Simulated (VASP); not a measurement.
Here is a VASP 6.6.1 calculation.

POSCAR

```
MgS
1.0
    0.0000000000      2.8241877627      2.8241877627
    2.8241877627      0.0000000000      2.8241877627
    2.8241877627      2.8241877627      0.0000000000
Mg S
1 1
Direct
    0.0000000000      0.0000000000      0.0000000000
    0.2500000000      0.2500000000      0.2500000000
```

Contents of INCAR.step1:

```
PREC = Accurate
ENCUT = 660
ISMEAR = -1
SIGMA = 0.03
LREAL = False
LASPH = True
NELM = 120
NBANDS = 11
GGA = PE
ALGO = Normal
EDIFF = 1E-5
LWAVE = True
LCHARG = False
GGA_COMPAT = False
```

INCAR.step2

```
PREC = Accurate
ENCUT = 660
EDIFF = 1E-6
ISMEAR = -1
SIGMA = 0.03
LREAL = False
LASPH = True
NELM = 120
ALGO = Normal
ISIF = 2
LWAVE = False
LCHARG = False
METAGGA = R2SCAN
LMIXTAU = True
LUSE_VDW = True
IVDW_NL = 2
BPARAM = 11.95
CPARAM = 0.0093
NBANDS = 11
ISTART = 1
GGA_COMPAT = False
```

The input KPOINTS:

```
Automatic mesh
0
Gamma
  8 8 8
```

Potentials or basis: VASP PAW PBE potentials, release 64 (Mg, S).

The run is started by

```sh
$ cat potpaw_PBE.64/Mg/POTCAR potpaw_PBE.64/S/POTCAR > POTCAR
$ cp INCAR.step1 INCAR
$ mpirun -np 1 vasp_std > vasp.out
$ cp INCAR.step2 INCAR
$ mpirun -np 1 vasp_std > vasp.out
```

Task: Estimate the pressure.

Result: -0.3 GPa.

Task: What does it give for the band gap on the k mesh?

Result: 4.10 eV.

Caveat: the structure was generated, so it needn't be the stable form of MgS; the PAW data sets were made with another functional, which shifts forces and pressure a little. A k mesh can miss the band edges.

Timing: the VASP run behind this (2 atoms in its input) took 6.1 min on one MPI rank of Intel Xeon 8481C. The host was shared, so the time is rough.
